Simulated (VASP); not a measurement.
Rb: single point with r2SCAN

Rb:

```
CELL_PARAMETERS angstrom
-2.92323 2.92323 2.92323
2.92323 -2.92323 2.92323
2.92323 2.92323 -2.92323
ATOMIC_POSITIONS crystal
Rb 0.00000 0.00000 0.00000
```

| Item | Value |
| --- | --- |
| Program | VASP 6.6.1 |
| Task | single point |
| Functional | r2SCAN |
| Potentials or basis | VASP PAW PBE potentials, release 64 (Rb_sv) |
| Cutoff | 550 eV |
| k mesh | 10 × 10 × 10 |
| Occupations | gaussian, width 0.1 eV |
| Spin | no spin polarisation |
| Dipole correction | no |
| Further INCAR settings | ALGO = Normal; EDIFF = 1e-06; NBANDS = 10 |

```json
{"Pressure": "-0.1 GPa", "Band gap on the k mesh": "zero (an odd number of electrons rules out a gap without spin polarisation)"}
```

Levels at points of the mesh, in eV from the Fermi level:
| k point | band 3 | band 4 | band 5 | band 6 | band 7 | band 8 |
| --- | --- | --- | --- | --- | --- | --- |
| (0.00, 0.00, 0.00) | -13.63 | -13.63 | -1.97 | 4.02 | 4.02 | 4.02 |
| (0.50, 0.00, 0.00) | -13.65 | -13.63 | 0.37 | 0.65 | 2.85 | 4.60 |
| (0.50, 0.50, 0.50) | -13.68 | -13.68 | 1.38 | 1.38 | 3.27 | 3.27 |

Run time: 100 s on 1 thread of Intel Xeon 8481C (shared host), peak memory 0.27 GiB.

Caveat: the PAW data sets were made with another functional, which shifts forces and pressure a little.
